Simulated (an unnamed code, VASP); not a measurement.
## YAl7N8: VASP beside the unnamed code

```
CELL_PARAMETERS angstrom
3.41103 0.00000 4.28394
3.41103 0.00000 -4.28394
-3.41103 5.96539 0.00000
ATOMIC_POSITIONS crystal
Y 0.17000 0.17000 0.34000
Al 0.17259 0.17259 0.83518
Al 0.66268 0.66268 0.32536
Al 0.66259 0.66259 0.83518
Al 0.07860 0.57860 0.15720
Al 0.57860 0.07860 0.15720
Al 0.07775 0.59638 0.67413
Al 0.59638 0.07775 0.67413
N 0.43353 0.90214 0.33567
N 0.90214 0.43353 0.33567
N 0.41575 0.91575 0.83149
N 0.91575 0.41575 0.83149
N 0.34251 0.34251 0.14807
N 0.34952 0.34952 0.69905
N 0.80555 0.80555 0.14807
N 0.83606 0.83606 0.67213
```

Alike in both runs: functional PBE; k mesh 6 × 6 × 6; occupations gaussian, width 0.02 eV; no spin polarisation.

The unnamed code relaxed the structure, and its values are those at the end. VASP's run is a single point on that final structure, the one shown.

```csv
,VASP,unnamed code
version,VASP 6.6.1,unnamed code
potentials or method,"VASP PAW PBE potentials, release 64 (Y_sv, Al, N)","scalar-relativistic, plane waves, PAW"
plane-wave cutoff (eV),600,420
valence electrons in the cell,72,72
```

```tsv
	VASP	unnamed code	unnamed code less VASP
gap on the k mesh at the Fermi level (eV)	2.48	2.47	-0.005
least direct gap on the mesh (eV)	2.48	2.47	-0.005
pressure (GPa)	-0.4	0.0	+0.37
```

Time and hardware:

|  | VASP | unnamed code |
| --- | --- | --- |
| wall time | not given | 33 s |
| run on | 1 core | 8 threads |
| processor | virtual AMD Turin | Intel Xeon Platinum 8259CL (Skylake/Cascade Lake) |
| launch command | `mpirun -np 1 vasp_std > vasp.out` | `dft run input.yaml --threads 8 --pin off --max-ram 22528MiB --backend cpu --events-out ev --progress --plain --runs-dir out` |

Each time is that of a single run on a host shared with other jobs, which can slow it. The unnamed code's time covers its whole relaxation, of 5 steps. The unnamed code was a development build. These times show the scale of the cost.
